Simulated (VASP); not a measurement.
Input of a VASP 6.6.1 run:

INCAR

```
SYSTEM = Sc
ALGO = Normal
EDIFF = 1E-6
ENCUT = 500
GGA = PE
GGA_COMPAT = .FALSE.
ISIF = 2
ISMEAR = -1
LASPH = .TRUE.
LCHARG = .FALSE.
LREAL = .FALSE.
LWAVE = .FALSE.
NBANDS = 18
NELM = 120
PREC = Accurate
SIGMA = 0.05
```

KPOINTS

```
k-points
0
G
  7 7 4
  0 0 0
```

POSCAR

```
Sc
1.0
    3.3372361517      0.0000000000      0.0000000000
   -1.6686180759      2.8901312858      0.0000000000
    0.0000000000      0.0000000000      5.1772361285
Sc
2
Direct
    0.3333333333      0.6666666667      0.2500000000
    0.6666666667      0.3333333333      0.7500000000
```

Potentials or basis: VASP PAW PBE potentials, release 64 (Sc_sv).

Run with:

```console
$ cat potpaw_PBE.64/Sc_sv/POTCAR > POTCAR
$ mpirun -np 1 vasp_std > vasp.out
```

Predict the pressure.

-0.8 GPa.

Estimate the band gap on the k mesh.

zero (bands 11 and 12 overlap by 1.47 eV).

Cost: the PBE single point behind this (2 atoms in its input) took 30 s on one MPI rank of Intel Xeon 8259CL. The host was shared, so the time is rough.
